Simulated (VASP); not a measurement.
Input of a VASP 6.6.1 run:

Contents of INCAR:

```
SYSTEM = Ac
  ALGO = Normal
  EDIFF = 1E-6
  ENCUT = 500
  GGA_COMPAT = .False.
  ISIF = 2
  ISMEAR = -1
  LASPH = .True.
  LCHARG = .False.
  LMAXMIX = 6
  LREAL = .False.
  LWAVE = .False.
  NBANDS = 12
  NELM = 200
  PREC = Accurate
  SIGMA = 0.13605693000000002
```

Contents of KPOINTS:

```
k-points
0
Gamma
  11 11 11
  0 0 0
```

The input POSCAR:

```
Ac
1.0
   -2.1075502967      2.1075502967      2.1075502967
    2.1075502967     -2.1075502967      2.1075502967
    2.1075502967      2.1075502967     -2.1075502967
Ac
1
Direct
    0.0000000000      0.0000000000      0.0000000000
```

Potentials or basis: VASP PAW LDA potentials, release 64 (Ac).

Command:

```sh
$ cat potpaw_LDA.64/Ac/POTCAR > POTCAR
$ mpirun -np 1 vasp_std > vasp.out
```

Q: Predict the pressure.

A: 3.6 GPa.

Q: What does it give for the band gap on the k mesh?

A: Zero (an odd number of electrons rules out a gap without spin polarisation).

Caveat: the cell stands under pressure; spin-orbit coupling is left out, which moves the levels of the heavy elements.

Cost: the LDA single point behind this took 19 s (wall time) on one MPI rank of Intel Xeon 8259CL. The host was shared with other jobs.
